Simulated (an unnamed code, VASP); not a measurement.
In2GaAs3: VASP beside the unnamed code

The input INCAR:

```
PREC     = Accurate       # precision mode
ENCUT    = 500            # plane-wave cutoff, eV
EDIFF    = 1E-7           # SCF threshold, eV
ISMEAR   = 0              # smearing method
SIGMA    = 0.1            # smearing width, eV
LREAL    = False          # projectors in reciprocal space
LASPH    = True           # aspherical terms in the spheres
NELM     = 120            # most SCF steps
ALGO     = Normal         # electronic algorithm
ISIF     = 3              # what is computed and relaxed
LWAVE    = False          # write WAVECAR
LCHARG   = False          # write CHGCAR
GGA      = PE             # functional
IBRION   = 2              # ionic algorithm
NSW      = 90             # ionic steps
EDIFFG   = -0.04          # ionic threshold
GGA_COMPAT= False        
NELMIN   = 4
```

File KPOINTS:

```
regular mesh
0
Gamma
  3 3 3
```

File POSCAR:

```
In2GaAs3
1.0
    3.4713804900      2.0042024600      3.8740047200
   -3.4713804900      2.0042024600      3.8740047200
    0.0000000000     -4.0084049200      3.8740047200
In Ga As
2 1 3
Direct
    0.7095496300      0.7095496300      0.7095496300
    0.2904503700      0.2904503700      0.2904503700
    0.0000000000      0.0000000000      0.0000000000
    0.5000000000      0.5000000000      0.0000000000
    0.0000000000      0.5000000000      0.5000000000
    0.5000000000      0.0000000000      0.5000000000
```

Input for the unnamed code:

```yaml
crystal:
  lattice:
    - [3.47138049, 2.00420246, 3.87400472]
    - [-3.47138049, 2.00420246, 3.87400472]
    - [0.0, -4.00840492, 3.87400472]
  atoms:
    - { symbol: In, position: [0.70954963, 0.70954963, 0.70954963] }
    - { symbol: In, position: [0.29045037, 0.29045037, 0.29045037] }
    - { symbol: Ga, position: [0.0, 0.0, 0.0] }
    - { symbol: As, position: [0.5, 0.5, 0.0] }
    - { symbol: As, position: [0.0, 0.5, 0.5] }
    - { symbol: As, position: [0.5, 0.0, 0.5] }
basis:
  ecutwfc: 420
kpoints:
  mp_grid: { grid: [3, 3, 3] }
hamiltonian:
  xc: pbe
scf:
  occupations: { method: gaussian, width: 0.1 }
  lower_state_search: "off"
output:
  forces: true
  stress: true
  eigenvalues: true
relax:
  adjacent_minimum: "off"
  f_tol: 0.04
  max_steps: 70
  cell: { stress_tol: 0.4 }
```

Alike in both runs: task relaxation of cell and atoms; functional PBE; k mesh 3 × 3 × 3; occupations gaussian, width 0.1 eV; no spin polarisation.

|  | VASP | unnamed code |
| --- | --- | --- |
| version | VASP 6.6.1 | unnamed code |
| potentials or method | VASP PAW PBE potentials, release 64 (In_d, Ga_d, As) | scalar-relativistic, plane waves, PAW |
| plane-wave cutoff (eV) | 500 | 420 |
| valence electrons in the cell | 54 | 84 |

|  | VASP | unnamed code | unnamed code less VASP |
| --- | --- | --- | --- |
| relaxed volume (Å³/atom) | 33.56 | 26.46 | -7.102 |
| relaxed length of the cell vector where the two differ most in proportion (Å) | 5.953 | 6.438 | +0.4841 |

One of these differences is far larger than is usual between the two programs; its cause wasn't traced. VASP's potentials hold 54 valence electrons a cell and the unnamed code's 84, so a difference there can come from the potentials and not from the codes.

The k mesh is coarse, so the values compare programs but aren't converged. Noted on VASP's run: the volume moved by over 15 %.

Run times:

|  | VASP | unnamed code |
| --- | --- | --- |
| wall time | not given | 49 s |
| run on | 1 core | 1 thread |
| processor | Intel Xeon 8259CL | Intel Xeon 6975P-C (Granite Rapids) |
| launch command | `mpirun -np 1 vasp_std > vasp.out` | `dft run input.yaml --threads 1 --pin off --max-ram 2560MiB --backend cpu --events-out ev --progress --plain --runs-dir out` |

Each run was timed once on a shared host, so it is rough. The unnamed code's time covers its whole relaxation, of 22 steps. The unnamed code was a development build.
